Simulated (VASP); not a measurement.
Runs of VASP 6.6.1 on SnO. The structure is orthorhombic, space group Cmce (No. 64). The conventional cell has a = 5.474 Å, b = 5.476 Å, c = 10.222 Å, α = 90.00°, β = 90.00°, γ = 90.00°. Within 3.0 Å of Sn (site symmetry m) lie 4 O at 2.25 to 2.26 Å. Within 3.0 Å of O (site symmetry 2) lie 4 Sn at 2.25 to 2.26 Å and 4 O at 2.74 Å. 

```tsv
k mesh	gap on the mesh (eV)	pressure (GPa)	largest force (eV/Å)
1 × 1 × 1	-	(a)	2.37
4 × 4 × 2	0.54	-0.2	0.05
6 × 6 × 2, shifted	1.16	-0.2	0.05
6 × 6 × 2	0.54	-0.2	0.05
4 × 4 × 2, shifted	1.47	-0.2	0.05
```

Alike in all rows: task single point; level PBE; potentials or basis VASP PAW PBE potentials, release 64 (Sn_d, O); no spin polarisation; cell as given; cutoff (eV) 520; smearing gaussian 0.02 eV.

Fill in the values left out.

(a) 9.8.

Caveats: some runs use coarse meshes; spin-orbit coupling is left out, which moves the levels of the heavy elements; semilocal functionals underestimate gaps, and a narrow one can read as zero (at least some runs); a shifted mesh leaves out Γ, where band edges can lie (at least some runs); forces of over 1 eV/Å act on the atoms, so gaps and moduli don't describe the material at rest (at least some runs).

A k mesh can miss the band edges, and the runs leave out spin-orbit coupling on Sn.

Cost: 5 timed runs behind this (PBE single point; inputs of 8 atoms) took 24 s to 3.9 min of wall time each (median 2.1 min), on one MPI rank of Intel Xeon Platinum 8488C (Sapphire Rapids). Launch command of the longest: `mpirun -np 1 vasp_std > vasp.out`. The hosts were shared with other jobs.
